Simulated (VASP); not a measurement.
# HfS2 in VASP: further runs

Runs on HfS2. Level: PBE+D3(BJ). Tasks: single point.

All numbers are computed with VASP 6.6.1; they aren't measurements. Logs are shortened: lines on timing, memory, paths and dates and some standing lists are left out, and cuts for length are marked.

**1. The cell of the first run**

The cell holds a slab with vacuum, 3 atoms: a = 3.691 Å, b = 3.691 Å, c = 32.000 Å, α = 90.00°, β = 90.00°, γ = 120.00°.

**2. Single point, PBE+D3(BJ)**

INCAR

```
  PREC = Accurate
  ENCUT = 400
  EDIFF = 1E-6
  ISMEAR = 0
  SIGMA = 0.02
  LREAL = F
  LASPH = T
  NELM = 120
  ALGO = Normal
  ISIF = 2
  LWAVE = F
  LCHARG = F
  LDIPOL = T
  IDIPOL = 3
  DIPOL = 0.5 0.5 0.500
  GGA = PE
  IVDW = 12
  NBANDS = 18
  GGA_COMPAT = F
  NELMDL = -8
```

KPOINTS

```
Automatic mesh
0
Gamma
  9 9 1
```

POSCAR

```
HfS2
1.0
    3.6910000000      0.0000000000      0.0000000000
   -1.8455000000      3.1964997654      0.0000000000
    0.0000000000      0.0000000000     32.0000000000
Hf S
1 2
Direct
    0.0000000000      0.0000000000      0.5000000000
    0.3333333333      0.6666666667      0.5431250000
    0.6666666667      0.3333333333      0.4568750000
```

Potentials or basis: VASP PAW PBE potentials, release 64 (Hf_pv, S).

Launch:

```sh
$ cat potpaw_PBE.64/Hf_pv/POTCAR potpaw_PBE.64/S/POTCAR > POTCAR
$ mpirun -np 1 vasp_std > vasp.out
```

OUTCAR:

```text
PREC = Accurate
   ENCUT = 400
   EDIFF = 1E-6
   ISMEAR = 0
   LREAL = F
   LASPH = T
   NELM = 120
   ISIF = 2
   GGA = PE
   IVDW = 12
   NELMDL = -8
 IVDW          = 12

 ion  position               nearest neighbor table
   1  0.000  0.000  0.500-   2 2.54   3 2.54   3 2.54   2 2.54   3 2.54   2 2.54
   2  0.333  0.667  0.543-   1 2.54   1 2.54   1 2.54
   3  0.667  0.333  0.457-   1 2.54   1 2.54   1 2.54

  LATTYP: Found a hexagonal cell.
 ALAT       =     3.6910000000
 C/A-ratio  =     8.6697371986

  Lattice vectors:

 A1 = (   3.6910000000,   0.0000000000,   0.0000000000)
 A2 = (  -1.8455000000,   3.1964997654,   0.0000000000)
 A3 = (   0.0000000000,   0.0000000000,  32.0000000000)

Analysis of symmetry for initial positions (statically):
=====================================================================
 Subroutine PRICEL returns:
 Original cell was already a primitive cell.

 Routine SETGRP: Setting up the symmetry group for a
 hexagonal supercell.

 Subroutine GETGRP returns: Found 12 space group operations
 (whereof 12 operations were pure point group operations)
 out of a pool of 24 trial point group operations.

The static configuration has the point symmetry D_3d.

Analysis of symmetry for dynamics (positions and initial velocities):
=====================================================================
 Subroutine PRICEL returns:
 Original cell was already a primitive cell.

 Routine SETGRP: Setting up the symmetry group for a
 hexagonal supercell.

 Subroutine GETGRP returns: Found 12 space group operations
 (whereof 12 operations were pure point group operations)
 out of a pool of 24 trial point group operations.

The dynamic configuration has the point symmetry D_3d.

 Subroutine INISYM returns: Found 12 space group operations
 (whereof 12 operations are pure point group operations),
 and found     1 'primitive' translations

----------------------------------------------------------------------------------------

                                     Primitive cell

  volume of cell :     377.5450

  direct lattice vectors                    reciprocal lattice vectors
     3.691000000  0.000000000  0.000000000     0.270929287  0.156421097  0.000000000
    -1.845500000  3.196499765  0.000000000     0.000000000  0.312842194  0.000000000
     0.000000000  0.000000000 32.000000000     0.000000000  0.000000000  0.031250000

  length of vectors
     3.691000000  3.691000000 32.000000000     0.312842194  0.312842194  0.031250000

  position of ions in fractional coordinates (direct lattice)
     0.000000000  0.000000000  0.500000000
     0.333333333  0.666666667  0.543125000
     0.666666667  0.333333333  0.456875000

  ion indices of the primitive-cell ions
   primitive index   ion index
                 1           1
                 2           2
                 3           3

----------------------------------------------------------------------------------------

 KPOINTS: Automatic mesh

Automatic generation of k-mesh.
 Grid dimensions read from file:
 generate k-points for:    9    9    1

 Generating k-lattice:

  Cartesian coordinates                     Fractional coordinates (reciprocal lattice)
     0.030103254  0.017380122  0.000000000     0.111111111  0.000000000  0.000000000
     0.000000000  0.034760244  0.000000000     0.000000000  0.111111111  0.000000000
     0.000000000  0.000000000  0.031250000     0.000000000  0.000000000  1.000000000

  Length of vectors
     0.034760244  0.034760244  0.031250000

  Shift w.r.t. Gamma in fractional coordinates (k-lattice)
     0.000000000  0.000000000  0.000000000

 Subroutine IBZKPT returns following result:
 ===========================================

 Found     12 irreducible k-points:

 Following reciprocal coordinates:
            Coordinates               Weight
  0.000000  0.000000  0.000000      1.000000
  0.111111 -0.000000  0.000000      6.000000
  0.222222 -0.000000  0.000000      6.000000
  0.333333 -0.000000  0.000000      6.000000
  0.444444 -0.000000  0.000000      6.000000
  0.111111  0.111111  0.000000      6.000000
  0.222222  0.111111  0.000000     12.000000
  0.333333  0.111111  0.000000     12.000000
  0.444444  0.111111  0.000000      6.000000
  0.222222  0.222222  0.000000      6.000000
  0.333333  0.222222  0.000000     12.000000
  0.333333  0.333333  0.000000      2.000000
   k-points           NKPTS =     12   k-points in BZ     NKDIM =     12   number of bands    NBANDS=     18
   number of dos      NEDOS =    301   number of ions     NIONS =      3
   total plane-waves  NPLWV = 120960
   dimension x,y,z NGX =    24 NGY =   24 NGZ =  210
   dimension x,y,z NGXF=    48 NGYF=   48 NGZF=  420
   ions per type =               1   2
   NGX,Y,Z   is equivalent  to a cutoff of  10.81, 10.81, 10.91 a.u.
   NGXF,Y,Z  is equivalent  to a cutoff of  21.62, 21.62, 21.82 a.u.
 SYSTEM =  unknown system
   PREC   = accura    normal or accurate (medium, high low for compatibility)
   ISTART =      0    job   : 0-new  1-cont  2-samecut
   ICHARG =      2    charge: 1-file 2-atom 10-const
   ISPIN  =      1    spin polarized calculation?
   LNONCOLLINEAR =      F non collinear calculations
   LSORBIT =      F    spin-orbit coupling
   LASPH  =      T    aspherical Exc in radial PAW
   ENCUT  =  400.0 eV  29.40 Ry    5.42 a.u.   6.02  6.02 52.18*2*pi/ulx,y,z
   NELM   =    120;   NELMIN=  2; NELMDL= -8     # of ELM steps
   EDIFF  = 0.1E-05   stopping-criterion for ELM
   LREAL  =      F    real-space projection
   EDIFFG = 0.1E-04   stopping-criterion for IOM
   NSW    =      0    number of steps for IOM
   IBRION =     -1    ionic relax: 0-MD 1-quasi-New 2-CG
   NFREE  =      0    steps in history (QN), initial steepest desc. (CG)
   ISIF   =      2    stress and relaxation
   ISYM   =      2    0-nonsym 1-usesym 2-fastsym
   POTIM  = 0.5000    time-step for ionic-motion
   TEBEG  =    0.0;   TEEND  =   0.0 temperature during run
   PSTRESS=    0.0 pullay stress
   NELECT =      22.0000    total number of electrons
   NUPDOWN=      -1.0000    fix difference up-down
   EMIN   =  10.00;   EMAX   =-10.00  energy-range for DOS
   EFERMI =   0.00;   METHOD = LEGACY
   ISMEAR =     0;   SIGMA  =   0.02  broadening in eV -4-tet -1-fermi 0-gaus
   EFERMI_NEDOS =   21; number of points for ismear=-14 and -15
   IALGO  =     38    algorithm
   IMIX   =      4    mixing-type and parameters
     AMIX     =   0.40;   BMIX     =  1.00
     AMIX_MAG =   1.60;   BMIX_MAG =  1.00
  volume/ion in A,a.u.               =     125.85       849.27
  Fermi-wavevector in a.u.,A,eV,Ry     =   0.634687  1.199384  5.480799  0.402827
  Thomas-Fermi vector in A             =   1.698766
   LORBIT       =      0    0 simple, 1 ext, 2 COOP (PROOUT), +10 PAW based schemes
   GGA     = PE    functional components
   LHFCALC =     F    Hartree Fock is set to
   AEXX    =    0.0000 exact exchange contribution
   IVDW    =    12    specifies the selected vdW correction
   LEPSILON=     F    determine dielectric tensor
   LRPA    =     F    only Hartree local field effects (RPA)
 non-spin polarized calculation
 Gauss-broadening in eV      SIGMA  =   0.02
  energy-cutoff  :      400.00
  volume of cell :      377.54
 maximum number of plane-waves:      6930
   NGX = 13   NGY = 13   NGZ =105

 number of electron      22.0000005 magnetization

 dipolmoment           0.000000      0.000000     -0.000000 electrons x Angstroem

 Free energy of the ion-electron system (eV)
  ---------------------------------------------------
  ext. energy  EPLUGINS =         0.00000000
  ---------------------------------------------------
  free energy    TOTEN  =       -22.89037430 eV

  energy without entropy =      -22.89037430  energy(sigma->0) =      -22.89037430

 E-fermi :  -4.6184     XC(G=0):  -2.0389

 val. band max:       -4.8044010743   @ k =   0.0000   0.0000   0.0000
 cond. band min:      -3.2087323700   @ k =   0.4444  -0.0000   0.0000
 fundamental gap:      1.5956687043
 Fermi energy:        -4.6184244128

 k-point     1 :       0.0000    0.0000    0.0000
  band No.  band energies     occupation
      1     -35.3935      2.00000
      2     -35.2749      2.00000
      3     -35.2749      2.00000
      4     -17.5255      2.00000
      5     -16.0091      2.00000
      6      -8.6056      2.00000
[... 10 lines left out ...]
     17       1.2515      0.00000
     18       1.4661      0.00000

 k-point     2 :       0.1111   -0.0000    0.0000
  band No.  band energies     occupation
      1     -35.3898      2.00000
      2     -35.2947      2.00000
      3     -35.2793      2.00000
      4     -17.3880      2.00000
      5     -16.0309      2.00000
      6      -8.4667      2.00000
[... 10 lines left out ...]
     17       1.1436      0.00000
     18       1.5403      0.00000

 k-point     3 :       0.2222   -0.0000    0.0000
  band No.  band energies     occupation
      1     -35.3805      2.00000
      2     -35.3442      2.00000
      3     -35.2905      2.00000
      4     -17.0226      2.00000
      5     -16.0818      2.00000
      6      -8.2357      2.00000
[... 10 lines left out ...]
     17       1.8166      0.00000
     18       2.1515      0.00000

 k-point     4 :       0.3333   -0.0000    0.0000
  band No.  band energies     occupation
      1     -35.4008      2.00000
      2     -35.3690      2.00000
      3     -35.3032      2.00000
      4     -16.5967      2.00000
      5     -16.0986      2.00000
      6      -8.7132      2.00000
[... 123 lines left out ...]
      4     -16.3555      2.00000
      5     -16.1465      2.00000
      6      -8.5281      2.00000
[... 10 lines left out ...]
     17       3.1068      0.00000
     18       3.2021      0.00000

 k-point    11 :       0.3333    0.2222    0.0000
  band No.  band energies     occupation
      1     -35.4151      2.00000
      2     -35.3598      2.00000
      3     -35.3523      2.00000
      4     -16.2053      2.00000
      5     -16.0522      2.00000
      6      -8.8355      2.00000
[... 10 lines left out ...]
     17       3.0797      0.00000
     18       3.4552      0.00000

 k-point    12 :       0.3333    0.3333    0.0000
  band No.  band energies     occupation
      1     -35.3898      2.00000
      2     -35.3898      2.00000
      3     -35.3577      2.00000
      4     -16.0865      2.00000
      5     -16.0865      2.00000
      6      -8.4699      2.00000
[... 10 lines left out ...]
     17       3.4603      0.00000
     18       4.3053      0.00000

------------------------ aborting loop because EDIFF is reached ----------------------------------------

 vacuum level on the upper side and lower side of the slab       (xc-potential included)        -0.007        -0.007

 Edisp (eV)   -0.66593

 E8    (eV) :    -0.3056

  FORCE on cell =-STRESS in cart. coord.  units (eV):
  Direction    XX          YY          ZZ          XY          YZ          ZX
  --------------------------------------------------------------------------------------
  -------------------------------------------------------------------------------------
  Total      -0.73256    -0.73256     1.13977    -0.00000     0.00000    -0.00000
  in kB      -3.10875    -3.10875     4.83679    -0.00000     0.00000    -0.00000
  external pressure =       -0.46 kB  Pullay stress =        0.00 kB

 VOLUME and BASIS-vectors are now :
 -----------------------------------------------------------------------------
  energy-cutoff  :      400.00
  volume of cell :      377.54
      direct lattice vectors                 reciprocal lattice vectors
     3.691000000  0.000000000  0.000000000     0.270929287  0.156421097  0.000000000
    -1.845500000  3.196499765  0.000000000     0.000000000  0.312842194  0.000000000
     0.000000000  0.000000000 32.000000000     0.000000000  0.000000000  0.031250000

 POSITION                                       TOTAL-FORCE (eV/Angst)
 -----------------------------------------------------------------------------------
      0.00000      0.00000     16.00000        -0.000000      0.000000      0.000000
     -0.00000      2.13100     17.38000         0.000000     -0.000000      0.422336
      1.84550      1.06550     14.62000        -0.000000     -0.000000     -0.422336
 -----------------------------------------------------------------------------------
    total drift:                                0.000000     -0.000000      0.000000

  FREE ENERGIE OF THE ION-ELECTRON SYSTEM (eV)
  ---------------------------------------------------
  free  energy   TOTEN  =       -23.5563064005 eV

  energy  without entropy=      -23.5563064005  energy(sigma->0) =      -23.55630640

 vacuum level on the upper side and lower side of the slab         1.691         1.691
```

It took 1.7 min on 1 thread of Intel Xeon 6975P-C, shared host; peak memory 0.34 GiB.

Results:

```yaml
Free_energy: -23.5563 eV
Largest_force: 0.422 eV/Å
Band_gap_on_the_k_mesh: 1.60 eV, indirect (least direct gap 2.11 eV)
Dispersion_energy_per_atom: -0.222 eV
```

Forces on the atoms (eV/Å):
```
Hf   0.000  0.000  0.000
S    0.000  0.000  0.422
S    0.000  0.000 -0.422
```

Levels at points of the mesh, in eV from the valence-band top:
```csv
k point,band 9,band 10,band 11,band 12,band 13,band 14
"(0.00, 0.00, 0.00)",-0.64,0.00,0.00,2.11,2.11,3.07
```

Caveat: spin-orbit coupling is left out, which moves the levels of the heavy elements.

**3. Single point, PBE+D3(BJ)**

INCAR

```
SYSTEM = HfS2
PREC = Accurate
ENCUT = 400
EDIFF = 1E-6
ISMEAR = 0
SIGMA = 0.02
LREAL = .False.
LASPH = .True.
NELM = 120
ALGO = Normal
ISIF = 2
LWAVE = .False.
LCHARG = .False.
LDIPOL = .True.
IDIPOL = 3
DIPOL = 0.5 0.5 0.500
GGA = PE
IVDW = 12
NBANDS = 18
GGA_COMPAT = .False.
NELMDL = -8
```

KPOINTS

```
Automatic mesh
0
Gamma
  9 9 1
  0 0 0
```

POSCAR

```
HfS2
1.0
    3.6910000000      0.0000000000      0.0000000000
   -1.8455000000      3.1964997654      0.0000000000
    0.0000000000      0.0000000000     32.0000000000
Hf S
1 2
Direct
    0.0000000000      0.0000000000      0.5000000000
    0.3333333333      0.6666666667      0.5454843750
    0.6666666667      0.3333333333      0.4545156250
```

Potentials or basis: VASP PAW PBE potentials, release 64 (Hf_pv, S).

Launch:

```sh
$ cat potpaw_PBE.64/Hf_pv/POTCAR potpaw_PBE.64/S/POTCAR > POTCAR
$ mpirun -np 1 vasp_std > vasp.out
```

Wall time 91 s (1 thread of Intel Xeon 6975P-C, shared host); peak memory 0.34 GiB.

It converged, with:

| Item | Value |
| --- | --- |
| Free energy | -23.5547 eV |
| Largest force | 0.433 eV/Å |
| Band gap on the k mesh | 1.38 eV, indirect (least direct gap 2.10 eV) |
| Dispersion energy per atom | -0.219 eV |

Forces in eV/Å, atoms in the order of the input:
```
Hf   0.000  0.000  0.000
S    0.000  0.000 -0.433
S    0.000  0.000  0.433
```

Levels at points of the mesh, in eV from the valence-band top:
```tsv
k point	band 8	band 9	band 10	band 11	band 12	band 13	band 14	band 15
(0.00, 0.00, 0.00)	-2.48	-0.75	0.00	0.00	2.10	2.10	2.80	5.28
```

Caveat: spin-orbit coupling is left out, which moves the levels of the heavy elements.

**4. Single point, PBE+D3(BJ)**

INCAR

```
SYSTEM = HfS2
PREC = Accurate ; ENCUT = 400
EDIFF = 1E-6 ; ISMEAR = 0
SIGMA = 0.02 ; LREAL = .False.
LASPH = .True. ; NELM = 120
ALGO = Normal ; ISIF = 2
LWAVE = .False. ; LCHARG = .False.
LDIPOL = .True. ; IDIPOL = 3
DIPOL = 0.5 0.5 0.500 ; GGA = PE
IVDW = 12 ; NBANDS = 18
GGA_COMPAT = .False. ; NELMDL = -8
```

KPOINTS is that of step 3.

POSCAR

```
HfS2
1.0
    3.6910000000      0.0000000000      0.0000000000
   -1.8455000000      3.1964997654      0.0000000000
    0.0000000000      0.0000000000     32.0000000000
Hf S
1 2
Direct
    0.0000000000      0.0000000000      0.5000000000
    0.3333333333      0.6666666667      0.5478437500
    0.6666666667      0.3333333333      0.4521562500
```

Launch:

```sh
$ cat potpaw_PBE.64/Hf_pv/POTCAR potpaw_PBE.64/S/POTCAR > POTCAR
$ mpirun -np 1 vasp_std > vasp.out
```

It took 92 s on 1 thread of Intel Xeon 6975P-C, shared host; peak memory 0.34 GiB.

It converged, with:

```
Free energy                : -23.4283 eV
Largest force              : 1.230 eV/Å
Band gap on the k mesh     : 1.18 eV, indirect (least direct gap 2.05 eV)
Dispersion energy per atom : -0.215 eV
```

Forces in eV/Å, atoms in the order of the input:
```
Hf   0.000  0.000  0.000
S    0.000  0.000 -1.230
S    0.000  0.000  1.230
```

Levels at points of the mesh, in eV from the valence-band top:
```tsv
k point	band 9	band 10	band 11	band 12	band 13	band 14
(0.00, 0.00, 0.00)	-0.89	0.00	0.00	2.05	2.05	2.52
```

Caveat: spin-orbit coupling is left out, which moves the levels of the heavy elements.
